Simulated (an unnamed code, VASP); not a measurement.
## GaAs in VASP and in the unnamed code

```
CELL_PARAMETERS angstrom
0.00000 2.81505 2.81505
2.81505 0.00000 2.81505
2.81505 2.81505 0.00000
ATOMIC_POSITIONS crystal
Ga 0.00000 0.00000 0.00000
As 0.25000 0.25000 0.25000
```

Alike in both runs: task single point; functional PBE; k mesh 12 × 12 × 12; occupations gaussian, width 0.02 eV; no spin polarisation.

```csv
,VASP,unnamed code
version,VASP 6.6.1,unnamed code
potentials or method,"VASP PAW PBE potentials, release 64 (Ga_d, As)","scalar-relativistic, plane waves"
plane-wave cutoff (eV),500,1143
valence electrons in the cell,18,28
```

```tsv
	VASP	unnamed code	unnamed code less VASP
gap on the k mesh at the Fermi level (eV)	0.62	0.61	-0.007
least direct gap on the mesh (eV)	0.62	0.61	-0.007
pressure (GPa)	4.5	4.4	-0.09
```

VASP's potentials hold 18 valence electrons a cell and the unnamed code's 28, so a difference there can come from the potentials and not from the codes.

How long it took:

- unnamed code: 14 s of wall time on 1 thread of an Intel Xeon at 2.7 GHz, started by `dft run input.yaml --threads 1 --pin off --max-ram 3072MiB --backend cpu --events-out ev --progress --plain --runs-dir out`.

Each time is that of a single run on a shared host, so it is rough. A time includes anything else that the run computed. The unnamed code was a development build.
